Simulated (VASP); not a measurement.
# S (Fd-3m) in VASP: single point with PBE

Aim: the single point of S with PBE.

Program: VASP 6.6.1. These are calculated values, not measurements. Logs are shortened: lines on timing, memory, paths and dates and some standing lists are left out, and cuts for length are marked.

## 1. The cell of the first run

Symmetry: Fd-3m, No. 227, cubic system. Conventional cell: a = 5.868 Å, b = 5.868 Å, c = 5.868 Å, α = 90.00°, β = 90.00°, γ = 90.00°. Within 3.4 Å of S (site symmetry -43m) lie 4 S at 2.54 Å.

This isn't the form of S at room conditions, which is orthorhombic, of S8 rings.

## 2. Single point, PBE (25.26 Å³/atom)

INCAR

```
ALGO = Normal
EDIFF = 1E-7
ENCUT = 520
GGA = PE
ISIF = 2
ISMEAR = -1
LASPH = T
LCHARG = F
LREAL = F
LWAVE = F
NBANDS = 13
NELM = 100
PREC = Accurate
SIGMA = 0.05
```

KPOINTS

```
k-points
0
Gamma
  12 12 12
```

POSCAR

```
S
1.0
    0.0000000000      2.9342090380      2.9342090380
    2.9342090380      0.0000000000      2.9342090380
    2.9342090380      2.9342090380      0.0000000000
S
2
Direct
    0.0000000000      0.0000000000      0.0000000000
    0.2500000000      0.2500000000      0.2500000000
```

Potentials or basis: VASP PAW PBE potentials, release 64 (S).

Run with:

```bash
$ cat potpaw_PBE.64/S/POTCAR > POTCAR
$ mpirun -np 1 vasp_std > vasp.out
```

OUTCAR:

```text
EDIFF = 1E-7
   ENCUT = 520
   GGA = PE
   ISIF = 2
   ISMEAR = -1
   LASPH = T
   LREAL = F
   NELM = 100
   PREC = Accurate

 ion  position               nearest neighbor table
   1  0.000  0.000  0.000-   2 2.54   2 2.54   2 2.54   2 2.54
   2  0.250  0.250  0.250-   1 2.54   1 2.54   1 2.54   1 2.54

  LATTYP: Found a face centered cubic cell.
 ALAT       =     5.8684180760

  Lattice vectors:

 A1 = (   0.0000000000,   2.9342090380,   2.9342090380)
 A2 = (   2.9342090380,   0.0000000000,   2.9342090380)
 A3 = (   2.9342090380,   2.9342090380,   0.0000000000)

Analysis of symmetry for initial positions (statically):
=====================================================================
 Subroutine PRICEL returns:
 Original cell was already a primitive cell.

 Routine SETGRP: Setting up the symmetry group for a
 face centered cubic supercell.

 Subroutine GETGRP returns: Found 48 space group operations
 (whereof 24 operations were pure point group operations)
 out of a pool of 48 trial point group operations.

The static configuration has the point symmetry T_d .
 The point group associated with its full space group is O_h .

Analysis of symmetry for dynamics (positions and initial velocities):
=====================================================================
 Subroutine PRICEL returns:
 Original cell was already a primitive cell.

 Routine SETGRP: Setting up the symmetry group for a
 face centered cubic supercell.

 Subroutine GETGRP returns: Found 48 space group operations
 (whereof 24 operations were pure point group operations)
 out of a pool of 48 trial point group operations.

The dynamic configuration has the point symmetry T_d .
 The point group associated with its full space group is O_h .

 Subroutine INISYM returns: Found 48 space group operations
 (whereof 24 operations are pure point group operations),
 and found     1 'primitive' translations

----------------------------------------------------------------------------------------

                                     Primitive cell

  volume of cell :      50.5246

  direct lattice vectors                    reciprocal lattice vectors
     0.000000000  2.934209038  2.934209038    -0.170403674  0.170403674  0.170403674
     2.934209038  0.000000000  2.934209038     0.170403674 -0.170403674  0.170403674
     2.934209038  2.934209038  0.000000000     0.170403674  0.170403674 -0.170403674

  length of vectors
     4.149598216  4.149598216  4.149598216     0.295147821  0.295147821  0.295147821

  position of ions in fractional coordinates (direct lattice)
     0.000000000  0.000000000  0.000000000
     0.250000000  0.250000000  0.250000000

  ion indices of the primitive-cell ions
   primitive index   ion index
                 1           1
                 2           2

----------------------------------------------------------------------------------------

 KPOINTS: k-points

Automatic generation of k-mesh.
 Grid dimensions read from file:
 generate k-points for:   12   12   12

 Generating k-lattice:

  Cartesian coordinates                     Fractional coordinates (reciprocal lattice)
    -0.014200306  0.014200306  0.014200306     0.083333333  0.000000000  0.000000000
     0.014200306 -0.014200306  0.014200306     0.000000000  0.083333333  0.000000000
     0.014200306  0.014200306 -0.014200306     0.000000000  0.000000000  0.083333333

  Length of vectors
     0.024595652  0.024595652  0.024595652

  Shift w.r.t. Gamma in fractional coordinates (k-lattice)
     0.000000000  0.000000000  0.000000000

 Subroutine IBZKPT returns following result:
 ===========================================

 Found     72 irreducible k-points:

 Following reciprocal coordinates:
            Coordinates               Weight
  0.000000  0.000000  0.000000      1.000000
  0.083333  0.000000  0.000000      8.000000
  0.166667  0.000000  0.000000      8.000000
  0.250000  0.000000  0.000000      8.000000
  0.333333  0.000000  0.000000      8.000000
  0.416667  0.000000  0.000000      8.000000
[... 16 lines left out ...]
  0.500000  0.166667  0.000000     24.000000
 -0.416667  0.166667  0.000000     24.000000
 [... further k-points ...]
   k-points           NKPTS =     72   k-points in BZ     NKDIM =     72   number of bands    NBANDS=     13
   number of dos      NEDOS =    301   number of ions     NIONS =      2
   total plane-waves  NPLWV =  32768
   dimension x,y,z NGX =    32 NGY =   32 NGZ =   32
   dimension x,y,z NGXF=    64 NGYF=   64 NGZF=   64
   ions per type =               2
   NGX,Y,Z   is equivalent  to a cutoff of  12.82, 12.82, 12.82 a.u.
   NGXF,Y,Z  is equivalent  to a cutoff of  25.64, 25.64, 25.64 a.u.
 SYSTEM =  unknown system
   PREC   = accura    normal or accurate (medium, high low for compatibility)
   ISTART =      0    job   : 0-new  1-cont  2-samecut
   ICHARG =      2    charge: 1-file 2-atom 10-const
   ISPIN  =      1    spin polarized calculation?
   LNONCOLLINEAR =      F non collinear calculations
   LSORBIT =      F    spin-orbit coupling
   LASPH  =      T    aspherical Exc in radial PAW
   ENCUT  =  520.0 eV  38.22 Ry    6.18 a.u.   7.72  7.72  7.72*2*pi/ulx,y,z
   NELM   =    100;   NELMIN=  2; NELMDL= -5     # of ELM steps
   EDIFF  = 0.1E-06   stopping-criterion for ELM
   LREAL  =      F    real-space projection
   EDIFFG = 0.1E-05   stopping-criterion for IOM
   NSW    =      0    number of steps for IOM
   IBRION =     -1    ionic relax: 0-MD 1-quasi-New 2-CG
   NFREE  =      0    steps in history (QN), initial steepest desc. (CG)
   ISIF   =      2    stress and relaxation
   ISYM   =      2    0-nonsym 1-usesym 2-fastsym
   POTIM  = 0.5000    time-step for ionic-motion
   TEBEG  =    0.0;   TEEND  =   0.0 temperature during run
   PSTRESS=    0.0 pullay stress
   NELECT =      12.0000    total number of electrons
   NUPDOWN=      -1.0000    fix difference up-down
   EMIN   =  10.00;   EMAX   =-10.00  energy-range for DOS
   EFERMI =   0.00;   METHOD = LEGACY
   ISMEAR =    -1;   SIGMA  =   0.05  broadening in eV -4-tet -1-fermi 0-gaus
   EFERMI_NEDOS =   21; number of points for ismear=-14 and -15
   IALGO  =     38    algorithm
   IMIX   =      4    mixing-type and parameters
     AMIX     =   0.40;   BMIX     =  1.00
     AMIX_MAG =   1.60;   BMIX_MAG =  1.00
  volume/ion in A,a.u.               =      25.26       170.48
  Fermi-wavevector in a.u.,A,eV,Ry     =   1.013836  1.915871 13.984920  1.027863
  Thomas-Fermi vector in A             =   2.147028
   LORBIT       =      0    0 simple, 1 ext, 2 COOP (PROOUT), +10 PAW based schemes
   GGA     = PE    functional components
   LHFCALC =     F    Hartree Fock is set to
   AEXX    =    0.0000 exact exchange contribution
   IVDW    =     0    specifies the selected vdW correction
   LEPSILON=     F    determine dielectric tensor
   LRPA    =     F    only Hartree local field effects (RPA)
 non-spin polarized calculation
  energy-cutoff  :      520.00
  volume of cell :       50.52
 maximum number of plane-waves:      1381
   NGX = 15   NGY = 15   NGZ = 15

 number of electron      11.9999997 magnetization

 Free energy of the ion-electron system (eV)
  ---------------------------------------------------
  ext. energy  EPLUGINS =         0.00000000
  ---------------------------------------------------
  free energy    TOTEN  =        -6.24299586 eV

  energy without entropy =       -6.22679615  energy(sigma->0) =       -6.23489600

 E-fermi :   3.0156     XC(G=0):  -8.5221

 val. band max:        3.0040293259   @ k =   0.1667   0.1667   0.0000
 cond. band min:       3.0605204083   @ k =   0.3333   0.0000   0.0000
 fundamental gap:      0.0564910824
 Fermi energy:         3.0156093231

 k-point     1 :       0.0000    0.0000    0.0000
  band No.  band energies     occupation
      1     -12.4023      2.00000
      2      -6.2269      2.00000
      3      -0.6394      2.00000
      4      -0.6394      2.00000
      5      -0.6394      2.00000
      6       2.1708      2.00000
      7       2.1708      2.00000
      8       2.1708      2.00000
      9       8.6220      0.00000
     10      10.9895      0.00000
     11      10.9895      0.00000
     12      13.5564      0.00000
     13      13.5564      0.00000

 k-point     2 :       0.0833    0.0000    0.0000
  band No.  band energies     occupation
      1     -12.3488      2.00000
      2      -6.3879      2.00000
      3      -0.7062      2.00000
      4      -0.7062      2.00000
      5      -0.6359      2.00000
      6       2.2702      2.00000
      7       2.2702      2.00000
      8       2.2731      2.00000
      9       8.8388      0.00000
     10      10.8229      0.00000
     11      10.8229      0.00000
     12      13.3985      0.00000
     13      13.9329      0.00000

 k-point     3 :       0.1667    0.0000    0.0000
  band No.  band energies     occupation
      1     -12.1924      2.00000
      2      -6.8150      2.00000
      3      -0.8689      2.00000
      4      -0.8689      2.00000
      5      -0.6742      2.00000
      6       2.5177      1.99991
      7       2.5177      1.99991
      8       2.6174      1.99930
      9       9.3784      0.00000
     10      10.5668      0.00000
     11      10.5668      0.00000
     12      13.1364      0.00000
     13      14.7666      0.00000
[... 305 lines left out ...]
 k-point    23 :       0.5000    0.1667    0.0000
  band No.  band energies     occupation
      1     -11.1006      2.00000
      2      -8.8140      2.00000
      3      -2.2362      2.00000
      4      -1.6076      2.00000
      5       0.1692      2.00000
      6       2.9001      1.81927
      7       3.7650      0.00000
      8       4.5852      0.00000
      9       9.6209      0.00000
     10      10.5402      0.00000
     11      11.7497      0.00000
     12      13.0315      0.00000
     13      13.4283      0.00000

 k-point    24 :      -0.4167    0.1667    0.0000
  band No.  band energies     occupation
      1     -11.0614      2.00000
      2      -8.8688      2.00000
      3      -2.3203      2.00000
      4      -1.5278      2.00000
      5       0.1167      2.00000
      6       3.1355      0.16668
      7       3.6345      0.00001
      8       4.6147      0.00000
      9       9.5562      0.00000
     10      10.9705      0.00000
     11      11.0013      0.00000
     12      12.9971      0.00000
     13      14.2398      0.00000

 [... further k-points ...]

------------------------ aborting loop because EDIFF is reached ----------------------------------------

  FORCE on cell =-STRESS in cart. coord.  units (eV):
  Direction    XX          YY          ZZ          XY          YZ          ZX
  --------------------------------------------------------------------------------------
  -------------------------------------------------------------------------------------
  Total       -0.5289447     -0.5289447     -0.5289447      0.0000000     -0.0000000      0.0000000
  in kB      -16.7732688    -16.7732688    -16.7732688      0.0000000     -0.0000000      0.0000000
  external PRESSURE =     -16.7732688 kB  Pullay stress =       0.0000000 kB

 VOLUME and BASIS-vectors are now :
 -----------------------------------------------------------------------------
  energy-cutoff  :      520.00
  volume of cell :       50.52
      direct lattice vectors                 reciprocal lattice vectors
     0.000000000  2.934209038  2.934209038    -0.170403674  0.170403674  0.170403674
     2.934209038  0.000000000  2.934209038     0.170403674 -0.170403674  0.170403674
     2.934209038  2.934209038  0.000000000     0.170403674  0.170403674 -0.170403674

 POSITION                                       TOTAL-FORCE (eV/Angst)
 -----------------------------------------------------------------------------------
      0.00000      0.00000      0.00000         0.000000     -0.000000      0.000000
      1.46710      1.46710      1.46710        -0.000000      0.000000     -0.000000
 -----------------------------------------------------------------------------------
    total drift:                               -0.000000      0.000000      0.000000

  FREE ENERGIE OF THE ION-ELECTRON SYSTEM (eV)
  ---------------------------------------------------
  free  energy   TOTEN  =        -6.2429958624 eV

  energy  without entropy=       -6.2267961475  energy(sigma->0) =       -6.23489600
```

Wall time 31 s (1 thread of Intel Xeon 8259CL, shared host); peak memory 0.18 GiB.

What came out:

| Property | Result |
| --- | --- |
| Free energy | -6.2430 eV |
| Pressure | -1.7 GPa |
| Band gap on the k mesh | zero (bands 6 and 7 overlap by 1.10 eV) |
